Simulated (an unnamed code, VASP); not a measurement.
One calculation of VRu, two programs

File INCAR:

```
SYSTEM = VRu
ALGO = Normal ; EDIFF = 1E-6
EDIFFG = -0.005 ; ENCUT = 600
IBRION = 2 ; ISIF = 3
ISMEAR = -1 ; ISPIN = 2
LASPH = .TRUE. ; LCHARG = .FALSE.
LMAXMIX = 4 ; LORBIT = 11
LREAL = .FALSE. ; LWAVE = .FALSE.
MAGMOM = 1.5 0 ; NELM = 150
NSW = 70 ; PREC = Accurate
SIGMA = 0.05
```

File KPOINTS:

```
k-points
0
G
  14 14 14
  0 0 0
```

Contents of POSCAR:

```
VRu
1.0
    2.9900000000      0.0000000000      0.0000000000
    0.0000000000      2.9900000000      0.0000000000
    0.0000000000      0.0000000000      2.9900000000
V Ru
1 1
Direct
    0.5000000000      0.5000000000      0.5000000000
    0.0000000000      0.0000000000      0.0000000000
```

Input for the unnamed code:

```yaml
crystal:
  lattice:
    - [2.99, 0.0, 0.0]
    - [0.0, 2.99, 0.0]
    - [0.0, 0.0, 2.99]
  atoms:
    - { symbol: V, position: [0.5, 0.5, 0.5], spin: 1.5 }
    - { symbol: Ru, position: [0.0, 0.0, 0.0] }
magnetization:
  spin_polarized: true
kpoints:
  mp_grid: { grid: [14, 14, 14] }
scf:
  occupations: { method: fermi_dirac, width: 0.05 }
hamiltonian:
  xc: lda
  pseudopotentials: { kind: paw }
output:
  forces: true
  stress: true
relax:
  f_tol: 0.005
  max_steps: 50
  cell: {}
```

Alike in both runs: task relaxation of cell and atoms; functional LDA; k mesh 14 × 14 × 14; occupations fermi-dirac, width 0.05 eV; collinear spin.

|  | VASP | unnamed code |
| --- | --- | --- |
| version | VASP 6.6.1 | unnamed code |
| potentials or method | VASP PAW LDA potentials, release 64 (V_sv, Ru_pv) | PAW with the unnamed code's default frozen-core files, scalar-relativistic |
| plane-wave cutoff (eV) | 600 | 420 |
| valence electrons in the cell | 27 | 29 |

The unnamed code gave:

```
net moment per atom (μB)                                                      : 0.00
relaxed volume (Å³/atom)                                                      : 12.81
relaxed length of the cell vector where the two differ most in proportion (Å) : 2.948
```

Q: Estimate VASP's values.

A: net moment per atom (μB): 0.00; relaxed volume (Å³/atom): 12.85; relaxed length of the cell vector where the two differ most in proportion (Å): 2.951.

LDA's correlation is that of Perdew and Zunger in VASP and of Perdew and Wang (1992) in the unnamed code. VASP's potentials hold 27 valence electrons a cell and the unnamed code's 29, so a difference there can come from the potentials and not from the codes. The unnamed code's warnings: seeded moment not kept.

How long it took:

- unnamed code: 52 s of wall time on 1 thread of an Arm Neoverse V1, started by `dft run input.yaml --threads 1 --pin off --max-ram 2048MiB --backend cpu --events-out ev --progress --plain --runs-dir out`.

Each time is that of a single run on a host shared with other jobs, which can slow it. The unnamed code's time covers its whole relaxation, of 5 steps. The unnamed code was a development build. These times show the scale of the cost.
